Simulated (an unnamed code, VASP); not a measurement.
**Si4N5 in VASP and in the unnamed code**

```
Si N
1.0
     2.82940    0.00000    0.00000
    -1.41470    2.45033    0.00000
     0.00000    0.00000   12.21914
Si N
4 5
Cartesian
  0.0000 1.6336 2.8591
  0.0000 1.6336 9.3601
  0.0000 0.0000 6.1096
  0.0000 0.0000 0.0000
  1.4147 0.8168 3.7081
  1.4147 0.8168 11.0354
  1.4147 0.8168 8.5111
  1.4147 0.8168 1.1837
  0.0000 1.6336 6.1096
```

Change from the starting cell: species swapped into the Mn5Sb4 type (P-6m2, No. 187).

Alike in both runs: functional PBE; k mesh 6 × 6 × 2; occupations gaussian, width 0.1 eV; no spin polarisation.

The unnamed code relaxed the structure, and its values are those at the end. VASP's run is a single point on that final structure, the one shown.

|  | VASP | unnamed code |
| --- | --- | --- |
| version | VASP 6.6.1 | unnamed code |
| potentials or method | VASP PAW PBE potentials, release 64 (Si, N) | scalar-relativistic, plane waves, PAW |
| plane-wave cutoff (eV) | 520 | 420 |
| valence electrons in the cell | 41 | 41 |

The unnamed code gave:

| Property | Result |
| --- | --- |
| gap on the k mesh at the Fermi level (eV) | none |
| pressure (GPa) | 0.0 |
| rms of the force components (eV/Å) | 0.000 |

Problem. Estimate VASP's values.

Solution. gap on the k mesh at the Fermi level (eV): none; pressure (GPa): 0.0; rms of the force components (eV/Å): 0.008.

A gap of «none» marks a metal or a gap that the smearing closes.

The k mesh is coarse, so the values compare programs but aren't converged.

Time and hardware:

- unnamed code: 102 s of wall time on 1 thread of an Intel Xeon Platinum 8488C (Sapphire Rapids), started by `dft run input.yaml --threads 1 --pin off --max-ram 2560MiB --backend cpu --events-out ev --progress --plain --runs-dir out`.

Each time is that of a single run on a host shared with other jobs, which can slow it. The unnamed code's time covers its whole relaxation, of 19 steps. The unnamed code was a development build.
